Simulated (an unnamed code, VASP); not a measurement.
**One calculation of WS2, two programs**

```
CELL_PARAMETERS angstrom
3.12385 0.00000 0.00000
-1.56192 2.70533 0.00000
0.00000 0.00000 25.04769
ATOMIC_POSITIONS crystal
S 0.66667 0.33333 0.55630
S 0.66667 0.33333 0.68487
W 0.33333 0.66667 0.62239
```

Alike in both runs: task single point; functional PBEsol; dispersion D3(BJ); k mesh 12 × 12 × 1; occupations gaussian, width 0.04 eV; no spin polarisation.

|  | VASP | unnamed code |
| --- | --- | --- |
| version | VASP 6.6.1 | unnamed code |
| potentials or method | VASP PAW PBE potentials, release 64 (S, W_sv), cutoff 400 eV | scalar-relativistic, plane waves, PAW |
| valence electrons in the cell | 26 | 26 |

```tsv
	VASP	unnamed code	unnamed code less VASP
gap on the k mesh at the Fermi level (eV)	1.83	1.82	-0.001
least direct gap on the mesh (eV)	2.14	2.13	-0.003
rms of the force components (eV/Å)	0.663	0.667	+0.0041
```

VASP's potentials were made for PBE, not for PBEsol, and the unnamed code warns of the same on its side.

Neither program's run includes spin-orbit coupling.

Time and hardware:

- unnamed code: 2.1 s of wall time on 4 threads of an Intel Xeon 6975P-C (Granite Rapids), started by `dft run input.yaml --threads 4 --pin off --max-ram 10240MiB --backend cpu --events-out ev --progress --plain --runs-dir out`.

Each time is that of a single run on a host shared with other jobs, which can slow it. A time includes anything else that the run computed. The unnamed code was a development build. These times show the scale of the cost.
